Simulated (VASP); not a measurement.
MnO: single point with PBE

The system is MnO.

```
Mn O
1.0
     0.00000    2.22200    2.22200
     2.22200    0.00000    2.22200
     2.22200    2.22200    0.00000
Mn O
1 1
Direct
  0.00000 0.00000 0.00000
  0.50000 0.50000 0.50000
```

```yaml
Program: VASP 6.6.1
Task: single point
Functional: PBE
Potentials_or_basis: VASP PAW PBE potentials, release 64 (Mn_pv, O)
Cutoff: 600 eV
k_mesh: 7 × 7 × 7
Occupations: gaussian, width 0.05 eV
Spin: collinear spin, ferromagnetic start
Starting_moments: "[5.0, 0.0] μB"
```

The pressure is -1.0 GPa and the net moment is 4.72 μB per cell. The site moments are Mn +4.30; O +0.19 μB. The valence electrons inside the program's atomic spheres are Mn 11.36; O 4.97.

Levels at points of the mesh, in eV from the Fermi level:
Spin up:
```
           k point  band 10  band 11  band 12  band 13  band 14  band 15
(0.00, 0.00, 0.00)    -3.26    -2.73    -2.73    -0.56    13.94    16.30
```
Spin down:
| k point | band 5 | band 6 | band 7 | band 8 | band 9 | band 10 |
| --- | --- | --- | --- | --- | --- | --- |
| (0.00, 0.00, 0.00) | -3.45 | -3.45 | -3.45 | 0.66 | 0.66 | 0.66 |

Run time: 33 s on 1 thread of Intel Xeon 8481C, with other jobs on the host, peak memory 0.18 GiB.

Caveat: a cell with one magnetic atom can't hold antiferromagnetic order, which such compounds often take; semilocal functionals often make such compounds metallic where correlation or magnetic order opens a gap, which also shifts bond lengths. With open d or f shells a metallic result of PBE can be an artefact of self-interaction; +U or a hybrid may open a gap.
